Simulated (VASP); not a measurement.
# La3NO2 (P6mm) in VASP: single point with PBE

Aim: the single point of La3NO2 with PBE.

All numbers are computed with VASP 6.6.1; they aren't measurements. Logs are shortened: lines on timing, memory, paths and dates and some standing lists are left out, and cuts for length are marked.

### 1 The cell of the first run

The typed cell holds 6 atoms: a = 6.119 Å, b = 6.119 Å, c = 3.674 Å, α = 90.00°, β = 90.00°, γ = 120.00°.

The cell was generated, and may not be a known phase.

### 2 Single point, PBE

INCAR reads:

```
PREC = Accurate
ENCUT = 600
EDIFF = 1E-6
ISMEAR = 0
SIGMA = 0.2
LREAL = F
LASPH = T
NELM = 200
ALGO = Normal
ISIF = 2
LWAVE = F
LCHARG = T
GGA = PE
LELF = T
LVHAR = T
NBANDS = 34
GGA_COMPAT = F
LMAXMIX = 6
```

KPOINTS reads:

```
regular mesh
0
Gamma
  3 3 4
```

POSCAR reads:

```
La3NO2
1.0
    6.1186535547      0.0000000031      0.0000000000
   -3.0593267800      5.2989094138      0.0000000000
    0.0000000000      0.0000000000      3.6736653020
La N O
3 1 2
Direct
    0.5000000000      0.5000000000      0.5321077347
    0.5000000000      0.0000000000      0.5321077347
    0.0000000000      0.5000000000      0.5321077347
    0.0000000000      0.0000000000      0.5333021154
    0.6666666667      0.3333333333      1.0320058152
    0.3333333333      0.6666666667      1.0320058152
```

Potentials or basis: VASP PAW PBE potentials, release 64 (La, N, O).

Started as:

```
$ cat potpaw_PBE.64/La/POTCAR potpaw_PBE.64/N/POTCAR potpaw_PBE.64/O/POTCAR > POTCAR
$ mpirun -np 1 vasp_std > vasp.out
```

OUTCAR:

```text
PREC = Accurate
   ENCUT = 600
   EDIFF = 1E-6
   ISMEAR = 0
   LREAL = F
   LASPH = T
   NELM = 200
   ISIF = 2
   GGA = PE

 ion  position               nearest neighbor table
   1  0.500  0.500  0.532-   5 2.55   6 2.55   5 2.55   6 2.55   3 3.06   3 3.06   2 3.06   2 3.06

   2  0.500  0.000  0.532-   5 2.55   6 2.55   5 2.55   6 2.55   1 3.06   1 3.06   3 3.06   3 3.06

   3  0.000  0.500  0.532-   5 2.55   6 2.55   5 2.55   6 2.55   1 3.06   1 3.06   2 3.06   2 3.06

   4  0.000  0.000  0.533-
   5  0.667  0.333  0.032-   3 2.55   2 2.55   1 2.55   3 2.55   2 2.55   1 2.55
   6  0.333  0.667  0.032-   3 2.55   2 2.55   1 2.55   3 2.55   2 2.55   1 2.55

  LATTYP: Found a hexagonal cell.
 ALAT       =     6.1186535547
 C/A-ratio  =     0.6004042015

  Lattice vectors:

 A1 = (   6.1186535547,   0.0000000031,   0.0000000000)
 A2 = (  -3.0593267800,   5.2989094138,   0.0000000000)
 A3 = (   0.0000000000,   0.0000000000,   3.6736653020)

Analysis of symmetry for initial positions (statically):
=====================================================================
 Subroutine PRICEL returns:
 Original cell was already a primitive cell.

 Routine SETGRP: Setting up the symmetry group for a
 hexagonal supercell.

 Subroutine GETGRP returns: Found 12 space group operations
 (whereof 12 operations were pure point group operations)
 out of a pool of 24 trial point group operations.

The static configuration has the point symmetry C_6v.

Analysis of symmetry for dynamics (positions and initial velocities):
=====================================================================
 Subroutine PRICEL returns:
 Original cell was already a primitive cell.

 Routine SETGRP: Setting up the symmetry group for a
 hexagonal supercell.

 Subroutine GETGRP returns: Found 12 space group operations
 (whereof 12 operations were pure point group operations)
 out of a pool of 24 trial point group operations.

The dynamic configuration has the point symmetry C_6v.

 Subroutine INISYM returns: Found 12 space group operations
 (whereof 12 operations are pure point group operations),
 and found     1 'primitive' translations

----------------------------------------------------------------------------------------

                                     Primitive cell

  volume of cell :     119.1083

  direct lattice vectors                    reciprocal lattice vectors
     6.118653555  0.000000003  0.000000000     0.163434650  0.094359039  0.000000000
    -3.059326780  5.298909414  0.000000000    -0.000000000  0.188718078  0.000000000
     0.000000000  0.000000000  3.673665302     0.000000000  0.000000000  0.272207705

  length of vectors
     6.118653555  6.118653555  3.673665302     0.188718078  0.188718078  0.272207705

  position of ions in fractional coordinates (direct lattice)
     0.500000000  0.500000000  0.532107735
     0.500000000  0.000000000  0.532107735
     1.000000000  0.500000000  0.532107735
     0.000000000  0.000000000  0.533302115
     0.666666667  0.333333333  0.032005815
     0.333333333  0.666666667  0.032005815

  ion indices of the primitive-cell ions
   primitive index   ion index
                 1           1
                 2           2
                 3           3
                 4           4
                 5           5
                 6           6

----------------------------------------------------------------------------------------

 KPOINTS: regular mesh

Automatic generation of k-mesh.
 Grid dimensions read from file:
 generate k-points for:    3    3    4

 Generating k-lattice:

  Cartesian coordinates                     Fractional coordinates (reciprocal lattice)
     0.054478217  0.031453013  0.000000000     0.333333333  0.000000000  0.000000000
    -0.000000000  0.062906026  0.000000000    -0.000000000  0.333333333  0.000000000
     0.000000000  0.000000000  0.068051926     0.000000000  0.000000000  0.250000000

  Length of vectors
     0.062906026  0.062906026  0.068051926

  Shift w.r.t. Gamma in fractional coordinates (k-lattice)
     0.000000000  0.000000000  0.000000000

 Subroutine IBZKPT returns following result:
 ===========================================

 Found      9 irreducible k-points:

 Following reciprocal coordinates:
            Coordinates               Weight
  0.000000  0.000000  0.000000      1.000000
  0.333333 -0.000000  0.000000      6.000000
  0.333333  0.333333  0.000000      2.000000
  0.000000  0.000000  0.250000      2.000000
  0.333333 -0.000000  0.250000     12.000000
  0.333333  0.333333  0.250000      4.000000
  0.000000  0.000000  0.500000      1.000000
  0.333333 -0.000000  0.500000      6.000000
  0.333333  0.333333  0.500000      2.000000
   k-points           NKPTS =      9   k-points in BZ     NKDIM =      9   number of bands    NBANDS=     34
   number of dos      NEDOS =    301   number of ions     NIONS =      6
   total plane-waves  NPLWV =  75000
   dimension x,y,z NGX =    50 NGY =   50 NGZ =   30
   dimension x,y,z NGXF=   100 NGYF=  100 NGZF=   60
   ions per type =               3   1   2
   NGX,Y,Z   is equivalent  to a cutoff of  13.59, 13.59, 13.58 a.u.
   NGXF,Y,Z  is equivalent  to a cutoff of  27.17, 27.17, 27.15 a.u.
 SYSTEM =  unknown system
   PREC   = accura    normal or accurate (medium, high low for compatibility)
   ISTART =      0    job   : 0-new  1-cont  2-samecut
   ICHARG =      2    charge: 1-file 2-atom 10-const
   ISPIN  =      1    spin polarized calculation?
   LNONCOLLINEAR =      F non collinear calculations
   LSORBIT =      F    spin-orbit coupling
   LASPH  =      T    aspherical Exc in radial PAW
   ENCUT  =  600.0 eV  44.10 Ry    6.64 a.u.  12.22 12.22  7.34*2*pi/ulx,y,z
   NELM   =    200;   NELMIN=  2; NELMDL= -5     # of ELM steps
   EDIFF  = 0.1E-05   stopping-criterion for ELM
   LREAL  =      F    real-space projection
   EDIFFG = 0.1E-04   stopping-criterion for IOM
   NSW    =      0    number of steps for IOM
   IBRION =     -1    ionic relax: 0-MD 1-quasi-New 2-CG
   NFREE  =      0    steps in history (QN), initial steepest desc. (CG)
   ISIF   =      2    stress and relaxation
   ISYM   =      2    0-nonsym 1-usesym 2-fastsym
   POTIM  = 0.5000    time-step for ionic-motion
   TEBEG  =    0.0;   TEEND  =   0.0 temperature during run
   PSTRESS=    0.0 pullay stress
   NELECT =      50.0000    total number of electrons
   NUPDOWN=      -1.0000    fix difference up-down
   EMIN   =  10.00;   EMAX   =-10.00  energy-range for DOS
   EFERMI =   0.00;   METHOD = LEGACY
   ISMEAR =     0;   SIGMA  =   0.20  broadening in eV -4-tet -1-fermi 0-gaus
   EFERMI_NEDOS =   21; number of points for ismear=-14 and -15
   IALGO  =     38    algorithm
   IMIX   =      4    mixing-type and parameters
     AMIX     =   0.40;   BMIX     =  1.00
     AMIX_MAG =   1.60;   BMIX_MAG =  1.00
  volume/ion in A,a.u.               =      19.85       133.96
  Fermi-wavevector in a.u.,A,eV,Ry     =   1.225794  2.316415 20.443721  1.502571
  Thomas-Fermi vector in A             =   2.360819
   LORBIT       =      0    0 simple, 1 ext, 2 COOP (PROOUT), +10 PAW based schemes
   GGA     = PE    functional components
   LHFCALC =     F    Hartree Fock is set to
   AEXX    =    0.0000 exact exchange contribution
   IVDW    =     0    specifies the selected vdW correction
   LEPSILON=     F    determine dielectric tensor
   LRPA    =     F    only Hartree local field effects (RPA)
 non-spin polarized calculation
 Gauss-broadening in eV      SIGMA  =   0.20
  energy-cutoff  :      600.00
  volume of cell :      119.11
 maximum number of plane-waves:      4011
 NGX is ok and might be reduce to    50

 number of electron      50.0000003 magnetization

 Free energy of the ion-electron system (eV)
  ---------------------------------------------------
  ext. energy  EPLUGINS =         0.00000000
  ---------------------------------------------------
  free energy    TOTEN  =       -41.07014818 eV

  energy without entropy =      -40.99854665  energy(sigma->0) =      -41.03434741

 E-fermi :   8.2995     XC(G=0): -10.1350

 val. band max:        8.2828193336   @ k =   0.3333  -0.0000   0.0000
 cond. band min:       8.2998571775   @ k =   0.3333  -0.0000   0.5000
 fundamental gap:      0.0170378439
 Fermi energy:         8.2995471140

 k-point     1 :       0.0000    0.0000    0.0000
  band No.  band energies     occupation
      1     -25.2101      2.00000
      2     -24.3634      2.00000
      3     -24.3634      2.00000
      4     -13.0266      2.00000
      5     -10.7873      2.00000
      6      -9.5372      2.00000
[... 26 lines left out ...]
     33      10.0429      0.00000
     34      10.3180      0.00000

 k-point     2 :       0.3333   -0.0000    0.0000
  band No.  band energies     occupation
      1     -25.0488      2.00000
      2     -24.5639      2.00000
      3     -24.3661      2.00000
      4     -12.5208      2.00000
      5     -11.2166      2.00000
      6      -9.2984      2.00000
[... 26 lines left out ...]
     33      10.1631      0.00000
     34      10.2690      0.00000

 k-point     3 :       0.3333    0.3333    0.0000
  band No.  band energies     occupation
      1     -24.8153      2.00000
      2     -24.8153      2.00000
      3     -24.3689      2.00000
      4     -11.8465      2.00000
      5     -11.8465      2.00000
      6      -9.0664      2.00000
[... 26 lines left out ...]
     33      10.1472      0.00000
     34      10.1562      0.00000
[... 149 lines left out ...]
 k-point     8 :       0.3333   -0.0000    0.5000
  band No.  band energies     occupation
      1     -24.9258      2.00000
      2     -24.4655      2.00000
      3     -24.2796      2.00000
      4     -12.2802      2.00000
      5     -11.5194      2.00000
      6     -10.5762      2.00000
[... 26 lines left out ...]
     33      10.0480      0.00000
     34      10.1042      0.00000

 k-point     9 :       0.3333    0.3333    0.5000
  band No.  band energies     occupation
      1     -24.7033      2.00000
      2     -24.7033      2.00000
      3     -24.2823      2.00000
      4     -11.9429      2.00000
      5     -11.9429      2.00000
      6      -9.6704      2.00000
[... 26 lines left out ...]
     33      10.1059      0.00000
     34      10.1074      0.00000

------------------------ aborting loop because EDIFF is reached ----------------------------------------

  FORCE on cell =-STRESS in cart. coord.  units (eV):
  Direction    XX          YY          ZZ          XY          YZ          ZX
  --------------------------------------------------------------------------------------
  -------------------------------------------------------------------------------------
  Total        0.4168589      0.4168589     -0.4028026      0.0000000     -0.0000000      0.0000000
  in kB        5.6073506      5.6073506     -5.4182739      0.0000000     -0.0000000      0.0000000
  external PRESSURE =       1.9321424 kB  Pullay stress =       0.0000000 kB

 VOLUME and BASIS-vectors are now :
 -----------------------------------------------------------------------------
  energy-cutoff  :      600.00
  volume of cell :      119.11
      direct lattice vectors                 reciprocal lattice vectors
     6.118653555  0.000000003  0.000000000     0.163434650  0.094359039  0.000000000
    -3.059326780  5.298909414  0.000000000    -0.000000000  0.188718078  0.000000000
     0.000000000  0.000000000  3.673665302     0.000000000  0.000000000  0.272207705

 POSITION                                       TOTAL-FORCE (eV/Angst)
 -----------------------------------------------------------------------------------
      1.52966      2.64945      1.95479         0.000000      0.000000     -0.000212
      3.05933      0.00000      1.95479         0.000000      0.000000     -0.000212
     -1.52966      2.64945      1.95479         0.000000      0.000000     -0.000212
      0.00000      0.00000      1.95917        -0.000000      0.000000     -0.007496
      3.05933      1.76630      0.11758        -0.000000      0.000000      0.004066
     -0.00000      3.53261      0.11758         0.000000     -0.000000      0.004066
 -----------------------------------------------------------------------------------
    total drift:                               -0.000000     -0.000000     -0.003947

  FREE ENERGIE OF THE ION-ELECTRON SYSTEM (eV)
  ---------------------------------------------------
  free  energy   TOTEN  =       -41.0701481811 eV

  energy  without entropy=      -40.9985466470  energy(sigma->0) =      -41.03434741
```

It took 78 s on 1 thread of Intel Xeon (Emerald Rapids), shared host; peak memory 0.28 GiB.

What came out:

* Free energy: -41.0701 eV
* Pressure: 0.2 GPa
* Largest force: 0.007 eV/Å
* Band gap on the k mesh: zero (bands 25 and 26 overlap by 1.33 eV)

Forces on the atoms (eV/Å):
```
La   0.000  0.000  0.000
La   0.000  0.000  0.000
La   0.000  0.000  0.000
N    0.000  0.000 -0.007
O    0.000  0.000  0.004
O    0.000  0.000  0.004
```

Stress tensor (GPa, compression positive):
```
 0.56  0.00  0.00
 0.00  0.56  0.00
 0.00  0.00 -0.54
```

Levels at points of the mesh, in eV from the Fermi level:
| k point | band 22 | band 23 | band 24 | band 25 | band 26 | band 27 | band 28 | band 29 | band 30 | band 31 |
| --- | --- | --- | --- | --- | --- | --- | --- | --- | --- | --- |
| (0.00, 0.00, 0.00) | -2.42 | -0.96 | -0.96 | -0.74 | -0.74 | 0.15 | 1.05 | 1.26 | 1.73 | 1.73 |
| (0.00, 0.00, 0.50) | -1.31 | -0.73 | -0.73 | -0.51 | -0.51 | 0.83 | 0.83 | 0.93 | 1.28 | 1.41 |

Caveat: the k points lie up to 0.43 Å⁻¹ apart, too coarse for converged energies and pressures of a metal; spin-orbit coupling is left out, which moves the levels of the heavy elements.
